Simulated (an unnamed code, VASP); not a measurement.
# One calculation of InSbH2, two programs

```
In Sb H
1.0
     4.64532    0.00000    0.00000
    -2.32266    4.02297    0.00000
     0.00000    0.00000   18.77456
In Sb H
1 1 2
Direct
  0.33333 0.66667 0.25431
  0.66667 0.33333 0.21305
  0.22981 0.61490 0.32941
  0.77019 0.38510 0.32941
```

Alike in both runs: task single point; functional PBE; dispersion D3(BJ); k mesh 6 × 6 × 1; occupations gaussian, width 0.05 eV; no spin polarisation.

```csv
,VASP,unnamed code
version,VASP 6.6.1,unnamed code
potentials or method,"VASP PAW PBE potentials, release 64 (In_d, Sb, H), cutoff 400 eV","scalar-relativistic, plane waves, PAW"
valence electrons in the cell,20,30
```

|  | VASP | unnamed code | unnamed code less VASP |
| --- | --- | --- | --- |
| gap on the k mesh at the Fermi level (eV) | 0.97 | 0.97 | +0.002 |
| least direct gap on the mesh (eV) | 1.00 | 1.00 | -0.006 |
| rms of the force components (eV/Å) | 2.154 | 2.219 | +0.0656 |

Atom by atom the forces differ by 0.070 eV/Å (rms over components). VASP's potentials hold 20 valence electrons a cell and the unnamed code's 30, so a difference there can come from the potentials and not from the codes. The unnamed code's warnings: structure snapped to symmetry.

Spin-orbit coupling is off throughout.

Run times:

- unnamed code: 7.4 s of wall time on 1 thread of an Intel Xeon Platinum 8488C (Sapphire Rapids), started by `dft run input.yaml --threads 1 --pin off --max-ram 3072MiB --backend cpu --events-out ev --progress --plain --runs-dir out`.

Each time is that of a single run on a host shared with other jobs, which can slow it. A time includes anything else that the run computed. The unnamed code was a development build.
